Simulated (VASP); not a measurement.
Input of a VASP 6.6.1 run:

Contents of INCAR:

```
PREC = Accurate ; ENCUT = 500
EDIFF = 1E-7 ; ISMEAR = -1
SIGMA = 0.1 ; LREAL = F
LASPH = T ; NELM = 120
ALGO = Normal ; ISIF = 3
LWAVE = F ; LCHARG = F
GGA = PS ; IBRION = 2
NSW = 80 ; EDIFFG = -0.02
GGA_COMPAT = F ; NELMIN = 4
```

The input KPOINTS:

```
regular mesh
0
Gamma
  6 6 6
```

Contents of POSCAR:

```
K
1.0
   -2.6125000000      2.6125000000      2.6125000000
    2.6125000000     -2.6125000000      2.6125000000
    2.6125000000      2.6125000000     -2.6125000000
K
1
Direct
    0.0000000000      0.0000000000      0.0000000000
```

Potentials or basis: VASP PAW PBE potentials, release 64 (K_sv).

The run is started by

```console
$ cat potpaw_PBE.64/K_sv/POTCAR > POTCAR
$ mpirun -np 1 vasp_std > vasp.out
```

Q: What does it give for the band gap on the k mesh?

A: Zero (an odd number of electrons rules out a gap without spin polarisation).

Final structure:
```cif
data_structure
_symmetry_space_group_name_H-M 'P 1'
_symmetry_Int_Tables_number 1
_cell_length_a 4.5250
_cell_length_b 4.5250
_cell_length_c 4.5250
_cell_angle_alpha 109.471
_cell_angle_beta 109.471
_cell_angle_gamma 109.471
_cell_volume 71.32
loop_
_atom_site_label
_atom_site_type_symbol
_atom_site_fract_x
_atom_site_fract_y
_atom_site_fract_z
_atom_site_occupancy
K1 K 0.00000 0.00000 0.00000 1
```

Run time: the PBEsol cell relaxation behind this needed 9.7 s of wall time on one MPI rank of Intel Xeon Platinum 8259CL (Skylake/Cascade Lake). The host was shared with other jobs, which can slow a run.
